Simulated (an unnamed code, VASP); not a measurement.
**One calculation of Si, two programs**

The input INCAR:

```
  PREC = Accurate
  ENCUT = 520
  EDIFF = 1E-7
  ISMEAR = 0
  SIGMA = 0.05
  LREAL = F
  LASPH = T
  NELM = 80
  ALGO = Normal
  ISIF = 2
  LWAVE = F
  LCHARG = F
  NBANDS = 11
```

File KPOINTS:

```
regular mesh
0
Gamma
  12 12 12
```

File POSCAR:

```
Si
1.0
    0.0000000000      2.7987029025      2.6535349594
    2.6501589608      0.0000000000      2.6535349594
    2.6501589608      2.7987029025      0.0000000000
Si
2
Direct
    0.5000000000      0.5000000000      0.5000000000
    0.7500000000      0.7500000000      0.7500000000
```

Input for the unnamed code:

```yaml
crystal:
  lattice:
    - [0.0, 2.7987029025, 2.6535349594]
    - [2.6501589608, 0.0, 2.6535349594]
    - [2.6501589608, 2.7987029025, 0.0]
  atoms:
    - { symbol: Si, position: [0.5, 0.5, 0.5] }
    - { symbol: Si, position: [0.75, 0.75, 0.75] }
basis:
  ecutwfc: 420
kpoints:
  mp_grid: { grid: [12, 12, 12] }
hamiltonian:
  xc: lda
  pseudopotentials: { kind: paw, paw: { folder: soft_1 } }
scf:
  occupations: { method: gaussian, width: 0.05 }
output:
  forces: true
  stress: true
  eigenvalues: true
```

Change from the starting cell: strain +e along x and -e along y -0.0275, strain +e along z and -e/2 along x and y -0.0175.

Alike in both runs: task single point; functional LDA; k mesh 12 × 12 × 12; occupations gaussian, width 0.05 eV; no spin polarisation.

|  | VASP | unnamed code |
| --- | --- | --- |
| version | VASP 6.6.1 | unnamed code |
| potentials or method | VASP PAW LDA potentials, release 64 (Si), cutoff 520 eV | scalar-relativistic, plane waves, PAW |
| valence electrons in the cell | 8 | 8 |

VASP gave:

- gap on the k mesh at the Fermi level (eV): 0.14
- least direct gap on the mesh (eV): 2.31
- pressure (GPa): 0.1
- traceless stress, the component that is largest in VASP (GPa): -3.80

Problem. What did the unnamed code give for the same quantities?

Solution. gap on the k mesh at the Fermi level (eV): 0.14; least direct gap on the mesh (eV): 2.30; pressure (GPa): 0.0; traceless stress, the component that is largest in VASP (GPa): -3.80.

LDA's correlation is that of Perdew and Zunger in VASP and of Perdew and Wang (1992) in the unnamed code.

How long it took:

|  | unnamed code | VASP |
| --- | --- | --- |
| wall time | 2 s | not given |
| run on | 1 thread | 1 core |
| processor | AMD EPYC 9R45 (Zen 5) | Intel Xeon Platinum 8259CL (Skylake/Cascade Lake) |
| launch command | `dft run input.yaml --threads 1 --pin off --max-ram 2048MiB --backend cpu --events-out ev --progress --plain --runs-dir out` | `mpirun -np 1 vasp_std > vasp.out` |

Each run was timed once on a host shared with other jobs, which can slow it. A run may also have computed things that aren't shown. The unnamed code was a development build. These times show the scale of the cost.
